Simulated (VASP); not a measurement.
## LiS4: single point with PBE

The system is LiS4.

```
Li S
1.0
     4.17416    0.00000    0.00000
    -2.08708    3.61493    0.00000
     0.00000    0.00000    7.36702
Li S
1 4
Direct
  0.00000 0.00000 0.00000
  0.50000 0.00000 0.50000
  0.00000 0.50000 0.50000
  0.50000 0.50000 0.50000
  0.00000 0.00000 0.50000
```

The cell was generated, and may not be a known phase.

```json
{
  "Program": "VASP 6.6.1",
  "Task": "single point",
  "Functional": "PBE",
  "Potentials or basis": "VASP PAW PBE potentials, release 64 (Li_sv, S)",
  "Cutoff": "520 eV",
  "k mesh": "6 × 6 × 4",
  "Occupations": "gaussian, width 0.1 eV",
  "Spin": "no spin polarisation",
  "Dipole correction": "no",
  "Further INCAR settings": "ALGO = Normal; EDIFF = 1e-06; NBANDS = 22"
}
```

```json
{"Band gap on the k mesh": "zero (an odd number of electrons rules out a gap without spin polarisation)"}
```

Levels at points of the mesh, in eV from the Fermi level:
```
           k point  band 9  band 10  band 11  band 12  band 13  band 14  band 15  band 16  band 17  band 18
(0.00, 0.00, 0.00)   -9.31    -1.51    -0.97    -0.88    -0.88     2.66     3.51     3.51     3.60     3.65
(0.50, 0.00, 0.00)   -5.33    -4.54    -4.53    -1.98    -1.94    -0.31    -0.31     0.85     1.47     4.58
(0.00, 0.00, 0.50)   -9.32    -0.97    -0.88    -0.88    -0.76     0.30     3.45     3.45     3.58     5.10
(0.50, 0.00, 0.50)   -5.33    -4.54    -4.53    -1.98    -1.95    -0.29    -0.27     1.23     2.13     2.85
```

Wall time 32 s on 1 thread of Intel(R) Xeon(R) Platinum 8488C (Sapphire Rapids) (shared host), peak memory 0.23 GiB.

Caveat: an odd number of electrons without spin polarisation forces a metal; a magnetic or distorted state may lie lower.
